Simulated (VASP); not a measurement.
A run of VASP 6.6.1:

File INCAR:

```
SYSTEM = AlP
PREC = Accurate ; ENCUT = 400
EDIFF = 1E-6 ; ISMEAR = 0
SIGMA = 0.02 ; LREAL = .False.
LASPH = .True. ; NELM = 120
ALGO = Normal ; ISIF = 2
LWAVE = .False. ; LCHARG = .False.
LDIPOL = .True. ; IDIPOL = 3
DIPOL = 0.5 0.5 0.500 ; GGA = CA
NBANDS = 11 ; GGA_COMPAT = .False.
NELMDL = -8
```

File KPOINTS:

```
regular mesh
0
Gamma
  9 9 1
  0 0 0
```

Contents of POSCAR:

```
AlP
1.0
    3.9020000000      0.0000000000      0.0000000000
   -1.9510000000      3.3792311256      0.0000000000
    0.0000000000      0.0000000000     28.0000000000
Al P
1 1
Direct
    0.3333333333      0.6666666667      0.5000000000
    0.6666666667      0.3333333333      0.5000000000
```

Potentials or basis: VASP PAW LDA potentials, release 64 (Al, P).

Run with:

```sh
$ cat potpaw_LDA.64/Al/POTCAR potpaw_LDA.64/P/POTCAR > POTCAR
$ mpirun -np 1 vasp_std > vasp.out
```

Hardware: 1 thread of Intel Xeon 8259CL (shared host).

Q: How long does it take, and how much memory?

A: Wall time 83 s on 1 thread of Intel Xeon 8259CL (shared host), peak memory 0.29 GiB. Counts: scf iterations 24, k points 12.
